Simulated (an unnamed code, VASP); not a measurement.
# Si8N: VASP beside the unnamed code

File INCAR:

```
  PREC = Accurate
  ENCUT = 520
  EDIFF = 1E-7
  ISMEAR = 0
  SIGMA = 0.05
  LREAL = Auto
  LASPH = True
  NELM = 80
  ALGO = Normal
  ISIF = 2
  LWAVE = False
  LCHARG = False
  LDIPOL = True
  IDIPOL = 3
  DIPOL = 0.5 0.5 0.298
  GGA = PE
  IVDW = 12
  NBANDS = 52
```

File KPOINTS:

```
Automatic mesh
0
Gamma
  4 4 1
```

POSCAR

```
Si8N
1.0
    7.6310340417      0.0000000000      0.0000000000
    0.0000000000      6.3129357835      0.0000000000
    0.0000000000      0.0000000000     23.0318711348
Si N
16 2
Direct
    0.0000000000      0.9369021389      0.1736723854
    0.5000000000      0.9369021389      0.1736723854
    0.0000000000      0.5630978611      0.1736723854
    0.5000000000      0.5630978611      0.1736723854
    0.2500000000      0.4369021389      0.2214950258
    0.7500000000      0.4369021389      0.2214950258
    0.2500000000      0.0630978611      0.2214950258
    0.7500000000      0.0630978611      0.2214950258
    0.2500000000      0.9332664455      0.3177235001
    0.7500000000      0.9332664455      0.3177235001
    0.2500000000      0.5667335545      0.3177235001
    0.7500000000      0.5667335545      0.3177235001
    0.0000000000      0.4266292811      0.3574121741
    0.5000000000      0.4266292811      0.3574121741
    0.0000000000      0.0733707189      0.3574121741
    0.5000000000      0.0733707189      0.3574121741
    0.2500000000      0.6766292811      0.5180591305
    0.2500000000      0.6766292811      0.5658190365
```

Input for the unnamed code:

```yaml
crystal:
  lattice:
    - [7.6310340417, 0.0, 0.0]
    - [0.0, 6.3129357835, 0.0]
    - [0.0, 0.0, 23.0318711348]
  atoms:
    - { symbol: Si, position: [0.0, 0.9369021389, 0.1736723854] }
    - { symbol: Si, position: [0.5, 0.9369021389, 0.1736723854] }
    - { symbol: Si, position: [0.0, 0.5630978611, 0.1736723854] }
    - { symbol: Si, position: [0.5, 0.5630978611, 0.1736723854] }
    - { symbol: Si, position: [0.25, 0.4369021389, 0.2214950258] }
    - { symbol: Si, position: [0.75, 0.4369021389, 0.2214950258] }
    - { symbol: Si, position: [0.25, 0.0630978611, 0.2214950258] }
    - { symbol: Si, position: [0.75, 0.0630978611, 0.2214950258] }
    - { symbol: Si, position: [0.25, 0.9332664455, 0.3177235001] }
    - { symbol: Si, position: [0.75, 0.9332664455, 0.3177235001] }
    - { symbol: Si, position: [0.25, 0.5667335545, 0.3177235001] }
    - { symbol: Si, position: [0.75, 0.5667335545, 0.3177235001] }
    - { symbol: Si, position: [0.0, 0.4266292811, 0.3574121741] }
    - { symbol: Si, position: [0.5, 0.4266292811, 0.3574121741] }
    - { symbol: Si, position: [0.0, 0.0733707189, 0.3574121741] }
    - { symbol: Si, position: [0.5, 0.0733707189, 0.3574121741] }
    - { symbol: "N", position: [0.25, 0.6766292811, 0.5180591305] }
    - { symbol: "N", position: [0.25, 0.6766292811, 0.5658190365] }
basis:
  ecutwfc: 420
kpoints:
  mp_grid: { grid: [4, 4, 1] }
hamiltonian:
  xc: pbe
  pseudopotentials: { kind: paw, paw: { folder: soft_1 } }
  dispersion: d3bj
scf:
  occupations: { method: gaussian, width: 0.05 }
output:
  forces: true
  eigenvalues: true
efield:
  axis: 3
  dipole_correction: true
  ramp_width: 0.04
```

Alike in both runs: task single point; functional PBE; dispersion D3(BJ); k mesh 4 × 4 × 1; occupations gaussian, width 0.05 eV; no spin polarisation.

```csv
,VASP,unnamed code
version,VASP 6.6.1,unnamed code
potentials or method,"VASP PAW PBE potentials, release 64 (Si, N)","scalar-relativistic, plane waves, PAW"
plane-wave cutoff (eV),520,420
valence electrons in the cell,74,74
```

VASP gave:

```
gap on the k mesh at the Fermi level (eV) : none
rms of the force components (eV/Å)        : 0.518
```

What did the unnamed code give for the same quantities?

gap on the k mesh at the Fermi level (eV): none; rms of the force components (eV/Å): 0.323.

Atom by atom the forces differ by 0.346 eV/Å (rms over components). A gap of «none» marks a metal or a gap that the smearing closes. One of these differences is far larger than is usual between the two programs; its cause wasn't traced.

Noted on VASP's run: the standard files for N, O and F lose accuracy on very short bonds.

Cost of the runs:

|  | VASP | unnamed code |
| --- | --- | --- |
| wall time | not given | 97 s |
| run on | 1 core | 1 thread |
| processor | AMD EPYC 7R13 (Zen 3) | Arm Neoverse N1 |
| launch command | `mpirun -np 1 vasp_std > vasp.out` | `dft run input.yaml --threads 1 --pin off --max-ram 3072MiB --backend cpu --events-out ev --progress --plain --runs-dir out` |

Each run was timed once on a host shared with other jobs, which can slow it. A run may also have computed things that aren't shown. The unnamed code was a development build. These times show the scale of the cost.
